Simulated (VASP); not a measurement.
# Ga2TeS5 (P4/mmm) in VASP: a series of runs, part 2 of 2

VASP 6.6.1. Earlier steps stand in the parts before.

### Step 4. Single point, PBE

This run uses another cell than the first one, of 18.85 Å³/atom.

File INCAR:

```
SYSTEM = Ga2TeS5
PREC = Accurate
ENCUT = 500
EDIFF = 1E-6
ISMEAR = 0
SIGMA = 0.15
LREAL = .FALSE.
LASPH = .TRUE.
NELM = 120
ALGO = Normal
ISIF = 2
LWAVE = .FALSE.
LCHARG = .FALSE.
GGA = PE
NBANDS = 41
GGA_COMPAT = .FALSE.
```

File KPOINTS:

```
regular mesh
0
G
  3 3 2
  0 0 0
```

File POSCAR:

```
Ga2TeS5
1.0
    3.8511900764      0.0000000000      0.0000000000
    0.0000000000      3.8511900764      0.0000000000
    0.0000000000      0.0000000000     10.1656858586
Ga Te S
2 1 5
Direct
    0.0000000000      0.0000000000      0.0000000000
    0.5000000000      0.5000000000      0.5000000000
    0.0000000000      0.0000000000      0.5000000000
    0.0000000000      0.5000000000      0.2465733110
    0.5000000000      0.0000000000      0.7534266890
    0.5000000000      0.0000000000      0.2465733110
    0.0000000000      0.5000000000      0.7534266890
    0.5000000000      0.5000000000      0.0000000000
```

Potentials or basis: VASP PAW PBE potentials, release 64 (Ga_d, Te, S).

Started as:

```bash
> cat potpaw_PBE.64/Ga_d/POTCAR potpaw_PBE.64/Te/POTCAR potpaw_PBE.64/S/POTCAR > POTCAR
> mpirun -np 1 vasp_std > vasp.out
```

OUTCAR:

```text
SYSTEM = Ga2TeS5
   PREC = Accurate
   ENCUT = 500
   EDIFF = 1E-6
   ISMEAR = 0
   LREAL = .FALSE.
   LASPH = .TRUE.
   NELM = 120
   ISIF = 2
   GGA = PE

 ion  position               nearest neighbor table
   1  0.000  0.000  0.000-   8 2.72   8 2.72   8 2.72   8 2.72
   2  0.500  0.500  0.500-   3 2.72   3 2.72   3 2.72   3 2.72
   3  0.000  0.000  0.500-   2 2.72   2 2.72   2 2.72   2 2.72   7 3.22   4 3.22   4 3.22   7 3.22
                             5 3.22   5 3.22   6 3.22   6 3.22
   4  0.000  0.500  0.247-   6 2.72   6 2.72   6 2.72   6 2.72   3 3.22   3 3.22
   5  0.500  0.000  0.753-   7 2.72   7 2.72   7 2.72   7 2.72   3 3.22   3 3.22
   6  0.500  0.000  0.247-   4 2.72   4 2.72   4 2.72   4 2.72   3 3.22   3 3.22
   7  0.000  0.500  0.753-   5 2.72   5 2.72   5 2.72   5 2.72   3 3.22   3 3.22
   8  0.500  0.500  0.000-   1 2.72   1 2.72   1 2.72   1 2.72

  LATTYP: Found a simple tetragonal cell.
 ALAT       =     3.8511900764
 C/A-ratio  =     2.6396219498

  Lattice vectors:

 A1 = (   3.8511900764,   0.0000000000,   0.0000000000)
 A2 = (   0.0000000000,   3.8511900764,   0.0000000000)
 A3 = (   0.0000000000,   0.0000000000,  10.1656858586)

Analysis of symmetry for initial positions (statically):
=====================================================================
 Subroutine PRICEL returns:
 Original cell was already a primitive cell.

 Routine SETGRP: Setting up the symmetry group for a
 simple tetragonal supercell.

 Subroutine GETGRP returns: Found 16 space group operations
 (whereof 16 operations were pure point group operations)
 out of a pool of 16 trial point group operations.

The static configuration has the point symmetry D_4h.

Analysis of symmetry for dynamics (positions and initial velocities):
=====================================================================
 Subroutine PRICEL returns:
 Original cell was already a primitive cell.

 Routine SETGRP: Setting up the symmetry group for a
 simple tetragonal supercell.

 Subroutine GETGRP returns: Found 16 space group operations
 (whereof 16 operations were pure point group operations)
 out of a pool of 16 trial point group operations.

The dynamic configuration has the point symmetry D_4h.

 Subroutine INISYM returns: Found 16 space group operations
 (whereof 16 operations are pure point group operations),
 and found     1 'primitive' translations

----------------------------------------------------------------------------------------

                                     Primitive cell

  volume of cell :     150.7740

  direct lattice vectors                    reciprocal lattice vectors
     3.851190076  0.000000000  0.000000000     0.259659996  0.000000000  0.000000000
     0.000000000  3.851190076  0.000000000     0.000000000  0.259659996  0.000000000
     0.000000000  0.000000000 10.165685859     0.000000000  0.000000000  0.098370146

  length of vectors
     3.851190076  3.851190076 10.165685859     0.259659996  0.259659996  0.098370146

  position of ions in fractional coordinates (direct lattice)
     0.000000000  0.000000000  0.000000000
     0.500000000  0.500000000  0.500000000
[... 43 lines left out ...]

 Following reciprocal coordinates:
            Coordinates               Weight
  0.000000  0.000000  0.000000      1.000000
  0.333333  0.000000  0.000000      4.000000
  0.333333  0.333333  0.000000      4.000000
  0.000000  0.000000  0.500000      1.000000
  0.333333  0.000000  0.500000      4.000000
  0.333333  0.333333  0.500000      4.000000
   k-points           NKPTS =      6   k-points in BZ     NKDIM =      6   number of bands    NBANDS=     41
   number of dos      NEDOS =    301   number of ions     NIONS =      8
   total plane-waves  NPLWV =  62720
   dimension x,y,z NGX =    28 NGY =   28 NGZ =   80
   dimension x,y,z NGXF=    56 NGYF=   56 NGZF=  160
   ions per type =               2   1   5
   NGX,Y,Z   is equivalent  to a cutoff of  12.09, 12.09, 13.08 a.u.
   NGXF,Y,Z  is equivalent  to a cutoff of  24.17, 24.17, 26.17 a.u.
 SYSTEM =  Ga2TeS5
   PREC   = accura    normal or accurate (medium, high low for compatibility)
   ISTART =      0    job   : 0-new  1-cont  2-samecut
   ICHARG =      2    charge: 1-file 2-atom 10-const
   ISPIN  =      1    spin polarized calculation?
   LNONCOLLINEAR =      F non collinear calculations
   LSORBIT =      F    spin-orbit coupling
   LASPH  =      T    aspherical Exc in radial PAW
   ENCUT  =  500.0 eV  36.75 Ry    6.06 a.u.   7.02  7.02 18.53*2*pi/ulx,y,z
   NELM   =    120;   NELMIN=  2; NELMDL= -5     # of ELM steps
   EDIFF  = 0.1E-05   stopping-criterion for ELM
   LREAL  =      F    real-space projection
   EDIFFG = 0.1E-04   stopping-criterion for IOM
   NSW    =      0    number of steps for IOM
   IBRION =     -1    ionic relax: 0-MD 1-quasi-New 2-CG
   NFREE  =      0    steps in history (QN), initial steepest desc. (CG)
   ISIF   =      2    stress and relaxation
   ISYM   =      2    0-nonsym 1-usesym 2-fastsym
   POTIM  = 0.5000    time-step for ionic-motion
   TEBEG  =    0.0;   TEEND  =   0.0 temperature during run
   PSTRESS=    0.0 pullay stress
   NELECT =      62.0000    total number of electrons
   NUPDOWN=      -1.0000    fix difference up-down
   EMIN   =  10.00;   EMAX   =-10.00  energy-range for DOS
   EFERMI =   0.00;   METHOD = LEGACY
   ISMEAR =     0;   SIGMA  =   0.15  broadening in eV -4-tet -1-fermi 0-gaus
   EFERMI_NEDOS =   21; number of points for ismear=-14 and -15
   IALGO  =     38    algorithm
   IMIX   =      4    mixing-type and parameters
     AMIX     =   0.40;   BMIX     =  1.00
     AMIX_MAG =   1.60;   BMIX_MAG =  1.00
  volume/ion in A,a.u.               =      18.85       127.18
  Fermi-wavevector in a.u.,A,eV,Ry     =   1.217390  2.300534 20.164369  1.482039
  Thomas-Fermi vector in A             =   2.352712
   LORBIT       =      0    0 simple, 1 ext, 2 COOP (PROOUT), +10 PAW based schemes
   GGA     = PE    functional components
   LHFCALC =     F    Hartree Fock is set to
   AEXX    =    0.0000 exact exchange contribution
   IVDW    =     0    specifies the selected vdW correction
   LEPSILON=     F    determine dielectric tensor
   LRPA    =     F    only Hartree local field effects (RPA)
 non-spin polarized calculation
 Gauss-broadening in eV      SIGMA  =   0.15
  energy-cutoff  :      500.00
  volume of cell :      150.77
 maximum number of plane-waves:      3840
   NGX = 15   NGY = 15   NGZ = 37

 number of electron      62.0000015 magnetization

 Free energy of the ion-electron system (eV)
  ---------------------------------------------------
  ext. energy  EPLUGINS =         0.00000000
  ---------------------------------------------------
  free energy    TOTEN  =       -25.41961853 eV

  energy without entropy =      -25.39981338  energy(sigma->0) =      -25.40971595

 E-fermi :   6.2520     XC(G=0): -10.6826

 val. band max:        5.9585628801   @ k =   0.3333   0.3333   0.0000
 cond. band min:       6.3076484836   @ k =   0.0000   0.0000   0.5000
 fundamental gap:      0.3490856035
 Fermi energy:         6.2520404584

 k-point     1 :       0.0000    0.0000    0.0000
  band No.  band energies     occupation
      1      -8.7152      2.00000
      2      -8.4843      2.00000
      3      -8.3749      2.00000
      4      -8.3749      2.00000
      5      -8.3705      2.00000
      6      -8.3652      2.00000
[... 253 lines left out ...]
     40      12.9850      0.00000
     41      13.5370      0.00000

------------------------ aborting loop because EDIFF is reached ----------------------------------------

  FORCE on cell =-STRESS in cart. coord.  units (eV):
  Direction    XX          YY          ZZ          XY          YZ          ZX
  --------------------------------------------------------------------------------------
  -------------------------------------------------------------------------------------
  Total        0.0344322      0.0344322     -0.1252998      0.0000000      0.0000000     -0.0000000
  in kB        0.3658885      0.3658885     -1.3314788      0.0000000      0.0000000     -0.0000000
  external PRESSURE =      -0.1999006 kB  Pullay stress =       0.0000000 kB

 VOLUME and BASIS-vectors are now :
 -----------------------------------------------------------------------------
  energy-cutoff  :      500.00
  volume of cell :      150.77
      direct lattice vectors                 reciprocal lattice vectors
     3.851190076  0.000000000  0.000000000     0.259659996  0.000000000  0.000000000
     0.000000000  3.851190076  0.000000000     0.000000000  0.259659996  0.000000000
     0.000000000  0.000000000 10.165685859     0.000000000  0.000000000  0.098370146

 POSITION                                       TOTAL-FORCE (eV/Angst)
 -----------------------------------------------------------------------------------
      0.00000      0.00000      0.00000        -0.000000     -0.000000      0.000000
      1.92560      1.92560      5.08284        -0.000000     -0.000000      0.000000
      0.00000      0.00000      5.08284        -0.000000     -0.000000      0.000000
      0.00000      1.92560      2.50659        -0.000000      0.000000      0.008161
      1.92560      0.00000      7.65910         0.000000     -0.000000     -0.008161
      1.92560      0.00000      2.50659        -0.000000      0.000000      0.008161
      0.00000      1.92560      7.65910        -0.000000      0.000000     -0.008161
      1.92560      1.92560      0.00000        -0.000000     -0.000000      0.000000
 -----------------------------------------------------------------------------------
    total drift:                                0.000000     -0.000000      0.000000

  FREE ENERGIE OF THE ION-ELECTRON SYSTEM (eV)
  ---------------------------------------------------
  free  energy   TOTEN  =       -25.4196185279 eV

  energy  without entropy=      -25.3998133784  energy(sigma->0) =      -25.40971595
```

Run time: 34 s. Hardware: 1 thread of Intel Xeon 8481C, shared host; peak memory 0.25 GiB.

What came out:

```
Free energy            : -25.4196 eV
Pressure               : 0.0 GPa
Largest force          : 0.008 eV/Å
Band gap on the k mesh : zero (bands 31 and 32 overlap by 0.51 eV)
```

Forces on the atoms (eV/Å):
```
Ga   0.000  0.000  0.000
Ga   0.000  0.000  0.000
Te   0.000  0.000  0.000
S    0.000  0.000  0.008
S    0.000  0.000 -0.008
S    0.000  0.000  0.008
S    0.000  0.000 -0.008
S    0.000  0.000  0.000
```

Stress tensor (GPa, compression positive):
```
 0.04  0.00  0.00
 0.00  0.04  0.00
 0.00  0.00 -0.13
```

Caveat: the k points lie up to 0.54 Å⁻¹ apart, too coarse for converged energies and pressures of a metal; spin-orbit coupling is left out, which moves the levels of the heavy elements.

### Step 5. Summary

```csv
cell,k mesh,gap on the mesh (eV),pressure (GPa),largest force (eV/Å)
"a = 4.105, b = 4.105, c = 9.762 Å, 8 atoms, atomic positions A",3 × 3 × 2,none,-0.1,0.07
"a = 7.754, b = 7.754, c = 4.913 Å, 8 atoms, atomic positions B",2 × 2 × 2,none,-0.1,0.21
"a = 3.851, b = 3.851, c = 10.166 Å, 8 atoms, atomic positions C",3 × 3 × 2,none,0.0,0.01
```

Alike in all rows: task single point; level PBE; potentials or basis VASP PAW PBE potentials, release 64 (Ga_d, Te, S); no spin polarisation; cutoff (eV) 500; smearing gaussian 0.15 eV.

Caveats: all runs use coarse meshes; spin-orbit coupling is left out, which moves the levels of the heavy elements.

Absolute energies hang on the potentials; compare differences alone.

The gap in the log of VASP goes by the Fermi energy; the results here count the filled bands.